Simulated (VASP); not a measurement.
A run of VASP 6.6.1 is set up as follows.

INCAR

```
PREC = Accurate
ENCUT = 500
EDIFF = 1E-6
ISMEAR = 0
SIGMA = 0.2
LREAL = False
LASPH = True
NELM = 120
ALGO = Normal
ISIF = 2
LWAVE = False
LCHARG = False
GGA = PE
NBANDS = 26
GGA_COMPAT = False
```

The input KPOINTS:

```
regular mesh
0
Gamma
  4 4 2
```

Contents of POSCAR:

```
InTe4
1.0
    5.3000363163     -0.0000000030      0.0000000000
   -2.6500181556      4.5899660924      0.0000000000
    0.0000000000      0.0000000000      8.7318825986
In Te
1 4
Direct
    0.0000000000      0.0000000000      0.5000000000
    0.3333333333      0.6666666667      0.5000000000
    0.3333333333      0.6666666667      0.1645014557
    0.3333333333      0.6666666667      0.8354985443
    0.6666666667      0.3333333333      0.0000000000
```

Potentials or basis: VASP PAW PBE potentials, release 64 (In_d, Te).

Launch:

```sh
$ cat potpaw_PBE.64/In_d/POTCAR potpaw_PBE.64/Te/POTCAR > POTCAR
$ mpirun -np 1 vasp_std > vasp.out
```

Question: Predict the largest force.

Answer: 0.060 eV/Å.

Question: What does it give for the pressure?

Answer: 0.6 GPa.

Question: What does it give for the band gap on the k mesh?

Answer: Zero (an odd number of electrons rules out a gap without spin polarisation).

Forces in eV/Å, atoms in the order of the input:
```
In   0.000  0.000  0.000
Te   0.000  0.000  0.000
Te   0.000  0.000  0.060
Te   0.000  0.000 -0.060
Te   0.000  0.000  0.000
```

Caveat: spin-orbit coupling is left out, which moves the levels of the heavy elements; an odd number of electrons without spin polarisation forces a metal; a magnetic or distorted state may lie lower.

The PBE single point behind this (5 atoms in its input) needed 70 s of wall time on one MPI rank of Intel Xeon 8481C. The host was shared with other jobs.
